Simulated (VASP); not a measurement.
Runs of VASP 6.6.1 on ZnF2. The structure is that of space group Fm-3m (No. 225), or close to it. The cells are those of the table. 

```csv
level,cell,cutoff (eV),smearing,gap on the mesh (eV),pressure (GPa),largest force (eV/Å)
PBE,"a = 3.525, b = 3.553, c = 3.553 Å, angles 59.5, 60.3, 60.3°, 3 atoms",600,fermi-dirac 0.02 eV,3.41,5.3,-
r2SCAN,"a = 3.525, b = 3.553, c = 3.553 Å, angles 59.5, 60.3, 60.3°, 3 atoms",660,gaussian 0.01 eV,4.16,-1.8,-
r2SCAN,"a = 3.496 Å, angles 60.5°, 3 atoms",660,gaussian 0.01 eV,(b),(c),0.01
PBE,"a = 3.496 Å, angles 60.5°, 3 atoms",600,fermi-dirac 0.02 eV,3.57,(a),0.02
```

Alike in all rows: task single point; potentials or basis VASP PAW PBE potentials, release 64 (Zn, F); no spin polarisation; k mesh 8 × 8 × 8.

Question: Fill in the values left out.

Answer: (a) 9.4; (b) 4.32; (c) 2.0.

Caveats: the structure was generated, so it needn't be the stable form of ZnF2; the cell stands under pressure (at least some runs); the PAW data sets were made with another functional, which shifts forces and pressure a little (at least some runs).

A k mesh can miss the band edges.

Wall time of the runs with 3 atoms in the input: PBE single point (2 runs), 22 s each; r2SCAN single point (2 runs), 90 s to 1.7 min each. They ran on one MPI rank of AMD EPYC 9R45 (Zen 5). Launch command: `mpirun -np 1 vasp_std > vasp.out`. Each time covers all that its run computed. The hosts were shared with other jobs.
